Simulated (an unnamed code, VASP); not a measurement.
# Two plane-wave programs on SnO2

```
Sn O
1.0
     1.61709    0.93363    4.80059
    -1.61709    0.93363    4.80059
     0.00000   -1.86726    4.80059
Sn O
1 2
Cartesian
  0.0000 0.0000 7.2009
  0.0000 0.0000 10.9861
  0.0000 0.0000 3.4157
```

Alike in both runs: task single point; functional PBE; k mesh 10 × 10 × 10; occupations gaussian, width 0.011 eV; no spin polarisation.

```csv
,VASP,unnamed code
version,VASP 6.6.1,unnamed code
potentials or method,"VASP PAW PBE potentials, release 64 (Sn_d, O)",unnamed-code PAW
plane-wave cutoff (eV),520,420
valence electrons in the cell,26,26
```

VASP gave:

| Quantity | Value |
| --- | --- |
| gap on the k mesh at the Fermi level (eV) | 1.91 |
| least direct gap on the mesh (eV) | 2.03 |
| pressure (GPa) | 0.0 |
| traceless stress, the component that is largest in VASP (GPa) | -0.54 |
| rms of the force components (eV/Å) | 0.039 |

Which values does the unnamed code return?

gap on the k mesh at the Fermi level (eV): 1.94; least direct gap on the mesh (eV): 2.05; pressure (GPa): -0.6; traceless stress, the component that is largest in VASP (GPa): -0.20; rms of the force components (eV/Å): 0.063.

Atom by atom the forces differ by 0.023 eV/Å (rms over components).

Run times:

- unnamed code: 2.3 s of wall time on 2 threads of an Arm Neoverse V1, started by `dft run input.yaml --threads 2 --pin off --max-ram 5632MiB --backend cpu --events-out ev --progress --plain --runs-dir out`.

Each run was timed once on a shared host, so it is rough. A run may also have computed things that aren't shown. The unnamed code was a development build.
